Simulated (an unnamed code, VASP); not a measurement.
## Two plane-wave programs on Ni

INCAR

```
PREC = Accurate
ENCUT = 520
EDIFF = 1E-6
ISMEAR = 0
SIGMA = 0.1
LREAL = F
LASPH = T
NELM = 150
ALGO = Fast
ISIF = 2
LWAVE = F
LCHARG = F
ISPIN = 2
MAGMOM = 0.75
LORBIT = 11
LMAXMIX = 4
GGA = PE
NBANDS = 15
```

KPOINTS

```
regular mesh
0
Gamma
  20 20 20
```

The input POSCAR:

```
Ni
1.0
    0.0000000000      1.7619350000      1.7619350000
    1.7619350000      0.0000000000      1.7619350000
    1.7619350000      1.7619350000      0.0000000000
Ni
1
Direct
    0.0000000000      0.0000000000      0.0000000000
```

Input for the unnamed code:

```yaml
crystal:
  lattice:
    - [0.0, 1.761935, 1.761935]
    - [1.761935, 0.0, 1.761935]
    - [1.761935, 1.761935, 0.0]
  atoms:
    - { symbol: Ni, position: [0.0, 0.0, 0.0], spin: 0.75 }
basis:
  ecutwfc: 420
kpoints:
  mp_grid: { grid: [20, 20, 20] }
hamiltonian:
  xc: pbe
scf:
  occupations: { method: gaussian, width: 0.1 }
output:
  forces: true
  stress: true
  eigenvalues: true
  populations: true
  write_density: true
  write_potential: true
  elf: true
  volumetric_format: npy
magnetization:
  spin_polarized: true
```

Alike in both runs: task single point; functional PBE; k mesh 20 × 20 × 20; occupations gaussian, width 0.1 eV; collinear spin.

|  | VASP | unnamed code |
| --- | --- | --- |
| version | VASP 6.6.1 | unnamed code |
| potentials or method | VASP PAW PBE potentials, release 64 (Ni) | scalar-relativistic, plane waves, PAW |
| plane-wave cutoff (eV) | 520 | 420 |
| valence electrons in the cell | 10 | 18 |

|  | VASP | unnamed code | unnamed code less VASP |
| --- | --- | --- | --- |
| gap on the k mesh at the Fermi level (eV) | none | none | - |
| pressure (GPa) | -1.1 | -0.9 | +0.15 |
| net moment per atom (μB) | 0.63 | 0.64 | +0.010 |
| size of the moment on the site where the two differ most (μB) | 0.64 | 0.68 | +0.036 |

Site moments also hang on the region over which each program counts them. A gap of «none» marks a metal or a gap that the smearing closes. VASP's potentials hold 10 valence electrons a cell and the unnamed code's 18, so a difference there can come from the potentials and not from the codes.

Cost of the runs:

|  | unnamed code | VASP |
| --- | --- | --- |
| wall time | 11 s | not given |
| run on | 1 thread | 1 core |
| processor | Intel Xeon Platinum 8375C (Ice Lake) | AMD EPYC 7R13 (Zen 3) |
| launch command | `dft run input.yaml --threads 1 --pin off --max-ram 2560MiB --backend cpu --events-out ev --progress --plain --runs-dir out` | `mpirun -np 1 vasp_std > vasp.out` |

Each run was timed once on a shared host, so it is rough. A run may also have computed things that aren't shown. The unnamed code was a development build.
